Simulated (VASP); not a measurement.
Write the native input for VASP 6.6.1 that does the following.

| Item | Value |
| --- | --- |
| Task | single point |
| Functional | LDA |
| Potentials or basis | VASP PAW LDA potentials, release 64 (Hf_pv, C) |
| Cutoff | 520 eV |
| k mesh | 10 × 10 × 1 |
| Occupations | methfessel-paxton, width 0.1 eV |
| Spin | no spin polarisation |
| Dipole correction | yes |
| Further INCAR settings | ALGO = Normal; EDIFF = 1e-06; NBANDS = 38; NELMDL = -8 |

The structure of HfC lies in POSCAR:

```
HfC
1.0
    3.2334150174      0.0000000000      0.0000000000
    0.0000000000      3.2334150174      0.0000000000
    0.0000000000      0.0000000000     25.7122028696
Hf C
4 4
Direct
    0.0000000000      0.0000000000      0.2333522348
    0.5000000000      0.5000000000      0.3213476092
    0.0000000000      0.0000000000      0.4088690963
    0.5000000000      0.5000000000      0.4964815523
    0.5000000000      0.5000000000      0.2333522348
    0.0000000000      0.0000000000      0.3189407128
    0.5000000000      0.5000000000      0.4090267082
    0.0000000000      0.0000000000      0.4974826044
```

One way to write it, as run:

INCAR

```
SYSTEM = HfC
ALGO = Normal
DIPOL = 0.5 0.5 0.365
EDIFF = 1E-6
ENCUT = 520
GGA = CA
GGA_COMPAT = .False.
IDIPOL = 3
ISIF = 2
ISMEAR = 1
LASPH = .True.
LCHARG = .False.
LDIPOL = .True.
LREAL = .False.
LWAVE = .False.
NBANDS = 38
NELM = 120
NELMDL = -8
PREC = Accurate
SIGMA = 0.1
```

KPOINTS

```
k-points
0
Gamma
  10 10 1
  0 0 0
```

Potentials or basis: VASP PAW LDA potentials, release 64 (Hf_pv, C).

Run with:

```sh
$ cat potpaw_LDA.64/Hf_pv/POTCAR potpaw_LDA.64/C/POTCAR > POTCAR
$ mpirun -np 1 vasp_std > vasp.out
```

Results of the run:

```yaml
Largest_force: 0.771 eV/Å
Band_gap_on_the_k_mesh: zero (bands 28 and 29 overlap by 0.46 eV)
```

Caveat: spin-orbit coupling is left out, which moves the levels of the heavy elements.

Wall time 6 min on 1 thread of Intel(R) Xeon(R) Platinum 8488C (Sapphire Rapids), with other jobs on the host, peak memory 0.37 GiB.
